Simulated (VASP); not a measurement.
Here is a VASP 6.6.1 calculation.

Contents of INCAR:

```
AGGAC = 1.0
AGGAX = 1.0
ALDAC = 0.0
ALDAX = 1.0
ALGO = Normal
EDIFF = 1E-8
ENCUT = 500
GGA = B5
GGA_COMPAT = F
IBRION = 6
ISIF = 3
ISMEAR = -1
LASPH = T
LCHARG = F
LREAL = F
LWAVE = F
NELM = 120
NFREE = 2
NSW = 1
POTIM = 0.015
PREC = Accurate
SIGMA = 0.025
```

Contents of KPOINTS:

```
k-points
0
Gamma
  7 7 7
```

Contents of POSCAR:

```
Hf
1.0
   -1.8287527250      1.8287527250      1.8287527250
    1.8287527250     -1.8287527250      1.8287527250
    1.8287527250      1.8287527250     -1.8287527250
Hf
1
Direct
    0.0000000000      0.0000000000      0.0000000000
```

Potentials or basis: VASP PAW PBE potentials, release 64 (Hf_pv).

Command:

```console
$ cat potpaw_PBE.64/Hf_pv/POTCAR > POTCAR
$ mpirun -np 1 vasp_std > vasp.out
```

Estimate the elastic constants C11, C12, C44.

85, 86, 38 GPa.

Predict the Voigt bulk modulus.

86 GPa.

Clamped-ion elastic tensor (GPa):
```
85 86 86  0  0  0
86 85 86  0  0  0
86 86 85  0  0  0
 0  0  0 38  0  0
 0  0  0  0 38  0
 0  0  0  0  0 38
```

On the elastic constants: the cell is under a tension of 4.8 GPa (a pressure of −4.8 GPa), the mean of the first three numbers on OUTCAR's first "in kB" line. With IBRION = 6, VASP's tables follow a convention in which the nine constants of the upper-left block (C11, C12, …, C33) lack the cell's pressure, while stability, moduli and sound speeds follow from the slopes of stress against strain, which include it. So 4.8 GPa was taken from those nine, and the others, such as C44, are unchanged. That makes C11 85 GPa in place of 90, and the Voigt bulk modulus 86 GPa in place of 91.

Caveat: the cell is under stress, which shifts elastic constants; the elastic tensor has a negative eigenvalue, so either the cell is unstable as it stands or the mesh is too thin; the PAW data sets were made with another functional, which shifts forces and pressure a little.

Time and hardware: the BLYP elastic-constant run behind this took 3.5 min (wall time) on one MPI rank of Intel Xeon Platinum 8488C (Sapphire Rapids). The host was shared with other jobs.
